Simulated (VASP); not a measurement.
Set up this calculation in VASP 6.6.1, as the native input.

```yaml
Task: single point
Functional: r2SCAN
Potentials_or_basis: VASP PAW PBE potentials, release 64 (S, Pt)
Cutoff: 440 eV
k_mesh: 12 × 12 × 1
Occupations: gaussian, width 0.04 eV
Spin: no spin polarisation
Dipole_correction: yes
Further_INCAR_settings: ALGO = Normal; EDIFF = 1e-06; NBANDS = 18
```

System: PtS2, a slab with vacuum.

```
CELL_PARAMETERS angstrom
3.54970 0.00000 0.00000
-1.77485 3.07413 0.00000
0.00000 0.00000 24.48000
ATOMIC_POSITIONS crystal
S 0.33333 0.66667 0.59516
S 0.00000 0.00000 0.69602
Pt 0.66667 0.33333 0.64557
```

One way to write it, as run:

POSCAR

```
PtS2
1.0
    3.5496973938      0.0000000000      0.0000000000
   -1.7748486969      3.0741281188      0.0000000000
    0.0000000000      0.0000000000     24.4800000000
S Pt
2 1
Direct
    0.3333333333      0.6666666667      0.5951590000
    0.0000000000      0.0000000000      0.6960185619
    0.6666666667      0.3333333333      0.6455721529
```

INCAR.step1

```
SYSTEM = PtS2
PREC     = Accurate       ! precision mode
ENCUT    = 440            ! plane-wave cutoff, eV
ISMEAR   = 0              ! smearing method
SIGMA    = 0.04           ! smearing width, eV
LREAL    = .False.        ! projectors in reciprocal space
LASPH    = .True.         ! aspherical terms in the spheres
NELM     = 120            ! most SCF steps
LDIPOL   = .True.       
IDIPOL   = 3            
DIPOL    = 0.5 0.5 0.646
NBANDS   = 18             ! bands
GGA      = PE             ! functional
ALGO     = Normal         ! electronic algorithm
EDIFF    = 1E-5           ! SCF threshold, eV
LWAVE    = .True.         ! write WAVECAR
LCHARG   = .False.        ! write CHGCAR
GGA_COMPAT= .False.      
NELMDL   = -8
```

INCAR.step2

```
SYSTEM = PtS2
PREC     = Accurate       ! precision mode
ENCUT    = 440            ! plane-wave cutoff, eV
EDIFF    = 1E-6           ! SCF threshold, eV
ISMEAR   = 0              ! smearing method
SIGMA    = 0.04           ! smearing width, eV
LREAL    = .False.        ! projectors in reciprocal space
LASPH    = .True.         ! aspherical terms in the spheres
NELM     = 120            ! most SCF steps
ALGO     = Normal         ! electronic algorithm
ISIF     = 2              ! what is computed and relaxed
LWAVE    = .False.        ! write WAVECAR
LCHARG   = .False.        ! write CHGCAR
LDIPOL   = .True.       
IDIPOL   = 3            
DIPOL    = 0.5 0.5 0.646
METAGGA  = R2SCAN         ! meta-GGA
LMIXTAU  = .True.       
NBANDS   = 18             ! bands
ISTART   = 1            
GGA_COMPAT= .False.
```

KPOINTS

```
regular mesh
0
Gamma
  12 12 1
  0 0 0
```

Potentials or basis: VASP PAW PBE potentials, release 64 (S, Pt).

Launch:

```bash
$ cat potpaw_PBE.64/S/POTCAR potpaw_PBE.64/Pt/POTCAR > POTCAR
$ cp INCAR.step1 INCAR
$ mpirun -np 1 vasp_std > vasp.out
$ cp INCAR.step2 INCAR
$ mpirun -np 1 vasp_std > vasp.out
```

It gave:

- Largest force: 0.027 eV/Å
- Band gap on the k mesh: 2.03 eV (least direct gap 2.19 eV)

Caveat: the PAW data sets were made with another functional, which shifts forces and pressure a little; spin-orbit coupling is left out, which moves the levels of the heavy elements.

Wall time 6.6 min on 1 thread of Intel Xeon 8481C (shared host), peak memory 0.37 GiB.
